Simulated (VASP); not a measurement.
A run of VASP 6.6.1:

INCAR

```
ALGO = Normal
EDIFF = 1E-6
ENCUT = 500
GGA = PS
GGA_COMPAT = False
ISIF = 2
ISMEAR = 0
LASPH = True
LCHARG = False
LREAL = False
LWAVE = False
NBANDS = 8
NELM = 120
PREC = Accurate
SIGMA = 0.1
```

Contents of KPOINTS:

```
k-points
0
Gamma
  12 12 17
```

The input POSCAR:

```
Al
1.0
    2.8269593041     -0.0000476189      0.0164083306
   -0.0000476189      2.8269593041      0.0164083306
    1.4251707225      1.4251707225      2.0207158758
Al
1
Direct
    0.0000000000      0.0000000000      0.0000000000
```

Potentials or basis: VASP PAW PBE potentials, release 64 (Al).

The run is started by

```sh
$ cat potpaw_PBE.64/Al/POTCAR > POTCAR
$ mpirun -np 1 vasp_std > vasp.out
```

Hardware: 1 thread of Intel Xeon 8481C (shared host).

How long does it take, and how much memory?

Run time: 24 s on 1 thread of Intel Xeon 8481C, with other jobs on the host, peak memory 0.19 GiB. Counts: scf iterations 9, k points 667.
